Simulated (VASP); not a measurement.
Here is a VASP 6.6.1 calculation.

File INCAR:

```
SYSTEM = ZrOs
PREC = Accurate ; ENCUT = 520
EDIFF = 1E-6 ; ISMEAR = -1
SIGMA = 0.03 ; LREAL = .False.
LASPH = .True. ; NELM = 60
ALGO = Normal ; ISIF = 2
LWAVE = .False. ; LCHARG = .False.
GGA = CA ; NBANDS = 17
```

KPOINTS

```
Automatic mesh
0
Gamma
  13 13 13
  0 0 0
```

The input POSCAR:

```
ZrOs
1.0
    3.2630000000      0.0000000000      0.0000000000
    0.0000000000      3.2630000000      0.0000000000
    0.0000000000      0.0000000000      3.1977400000
Zr Os
1 1
Direct
    0.5000000000      0.5000000000      0.5000000000
    0.0000000000      0.0000000000      0.0000000000
```

Potentials or basis: VASP PAW LDA potentials, release 64 (Zr_sv, Os).

The run is started by

```console
$ cat potpaw_LDA.64/Zr_sv/POTCAR potpaw_LDA.64/Os/POTCAR > POTCAR
$ mpirun -np 1 vasp_std > vasp.out
```

(1) What does it give for the pressure?

(2) Estimate the band gap on the k mesh.

## Answers

(1) -2.8 GPa.

(2) zero (bands 10 and 11 overlap by 1.25 eV).

Caveat: the cell differs from its parent crystal (zz strain of -2 %); spin-orbit coupling is left out, which moves the levels of the heavy elements.

The LDA single point behind this (2 atoms in its input) needed 43 s on one MPI rank of Intel Xeon Platinum 8488C (Sapphire Rapids). The host was shared, so the time is rough.
